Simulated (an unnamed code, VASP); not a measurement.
## Two plane-wave programs on HfN

```
CELL_PARAMETERS angstrom
0.00000 2.45482 2.45482
2.45482 0.00000 2.45482
2.45482 2.45482 0.00000
ATOMIC_POSITIONS crystal
Hf 0.00000 0.00000 0.00000
N 0.80292 0.73236 0.73236
```

Change from the starting cell: all N atoms moved -0.150 Å, as atom 2 towards its neighbour atom 1 (Hf) at 2.126 Å.

Alike in both runs: task single point; functional LDA; k mesh 16 × 16 × 16; occupations gaussian, width 0.15 eV; no spin polarisation.

|  | VASP | unnamed code |
| --- | --- | --- |
| version | VASP 6.6.1 | unnamed code |
| potentials or method | VASP PAW LDA potentials, release 64 (Hf_pv, N) | scalar-relativistic, plane waves, PAW |
| plane-wave cutoff (eV) | 520 | 420 |
| valence electrons in the cell | 15 | 31 |

The unnamed code gave:

```
gap on the k mesh at the Fermi level (eV)                     : none
pressure (GPa)                                                : -7.7
traceless stress, the component that is largest in VASP (GPa) : 3.32
rms of the force components (eV/Å)                            : 0.769
```

Task: Which values does VASP return?

Result: gap on the k mesh at the Fermi level (eV): none; pressure (GPa): -8.0; traceless stress, the component that is largest in VASP (GPa): 3.32; rms of the force components (eV/Å): 0.770.

LDA's correlation is that of Perdew and Zunger in VASP and of Perdew and Wang (1992) in the unnamed code. Atom by atom the forces differ by 0.001 eV/Å (rms over components). A gap of «none» marks a metal or a gap that the smearing closes. VASP's potentials hold 15 valence electrons a cell and the unnamed code's 31, so a difference there can come from the potentials and not from the codes.

Spin-orbit coupling is off throughout.

How long it took:

- unnamed code: 20 s of wall time on 1 thread of an Intel Xeon at 2.7 GHz, started by `dft run input.yaml --threads 1 --pin off --max-ram 2560MiB --backend cpu --events-out ev --progress --plain --runs-dir out`.

Each run was timed once on a host shared with other jobs, which can slow it. A run may also have computed things that aren't shown. The unnamed code was a development build. These times show the scale of the cost.
